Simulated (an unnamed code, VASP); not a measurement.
**Two plane-wave programs on BaO**

Contents of INCAR:

```
SYSTEM = BaO
PREC = Accurate
ENCUT = 1340
EDIFF = 1E-6
ISMEAR = -1
SIGMA = 0.03
LREAL = .FALSE.
LASPH = .TRUE.
NELM = 120
ALGO = Normal
ISIF = 2
LWAVE = .FALSE.
LCHARG = .FALSE.
GGA = PS
NBANDS = 15
GGA_COMPAT = .FALSE.
```

Contents of KPOINTS:

```
regular mesh
0
G
  9 9 9
  0 0 0
```

Contents of POSCAR:

```
BaO
1.0
    0.0000000000      2.7500000000      2.7500000000
    2.7500000000      0.0000000000      2.7500000000
    2.7500000000      2.7500000000      0.0000000000
Ba O
1 1
Direct
    0.0000000000      0.0000000000      0.0000000000
    0.5000000000      0.5000000000      0.5000000000
```

Input for the unnamed code:

```yaml
crystal:
  lattice:
    - [0.0, 2.75, 2.75]
    - [2.75, 0.0, 2.75]
    - [2.75, 2.75, 0.0]
  atoms:
    - { symbol: Ba, position: [0.0, 0.0, 0.0] }
    - { symbol: O, position: [0.5, 0.5, 0.5] }
kpoints:
  mp_grid: { grid: [9, 9, 9] }
  band_path:
    path:
      - [0.0, 0.0, 0.0]
      - [0.5, 0.0, 0.5]
      - [0.625, 0.25, 0.625]
      - [0.375, 0.375, 0.75]
      - [0.0, 0.0, 0.0]
      - [0.5, 0.5, 0.5]
      - [0.5, 0.25, 0.75]
      - [0.5, 0.0, 0.5]
    npoints: 6
scf:
  occupations: { method: fermi_dirac, width: 0.03 }
hamiltonian:
  xc: pbesol
  pseudopotentials: { kind: paw }
output:
  forces: true
  stress: true
  eigenvalues: true
  populations: true
  write_density: true
  write_potential: true
  elf: true
  volumetric_format: npy
```

Change from the starting cell: volume scaled by 1, PAW files.

Alike in both runs: task single point; functional PBEsol; k mesh 9 × 9 × 9; occupations fermi-dirac, width 0.03 eV; no spin polarisation.

```csv
,VASP,unnamed code
version,VASP 6.6.1,unnamed code
potentials or method,"VASP PAW PBE potentials, release 64 (Ba_sv, O_h)","PAW with the unnamed code's default frozen-core files, scalar-relativistic"
plane-wave cutoff (eV),1340,420
valence electrons in the cell,16,16
```

|  | VASP | unnamed code | unnamed code less VASP |
| --- | --- | --- | --- |
| gap on the k mesh at the Fermi level (eV) | 1.88 | 1.94 | +0.064 |
| pressure (GPa) | 1.4 | -0.4 | -1.83 |

VASP's potentials were made for PBE, not for PBEsol. The functional is the same, so the differences come from potentials, cutoffs and numerics.

Neither program's run includes spin-orbit coupling.

How long it took:

|  | unnamed code | VASP |
| --- | --- | --- |
| wall time | 1.8 s | not given |
| run on | 1 thread | 1 core |
| processor | Arm Neoverse V2 | Intel Xeon Platinum 8259CL (Skylake/Cascade Lake) |
| launch command | `dft run input.yaml --threads 1 --pin off --max-ram 2048MiB --backend cpu --events-out ev --progress --plain --runs-dir out` | `mpirun -np 1 vasp_std > vasp.out` |

Each run was timed once on a host shared with other jobs, which can slow it. A time includes anything else that the run computed. The unnamed code was a development build.
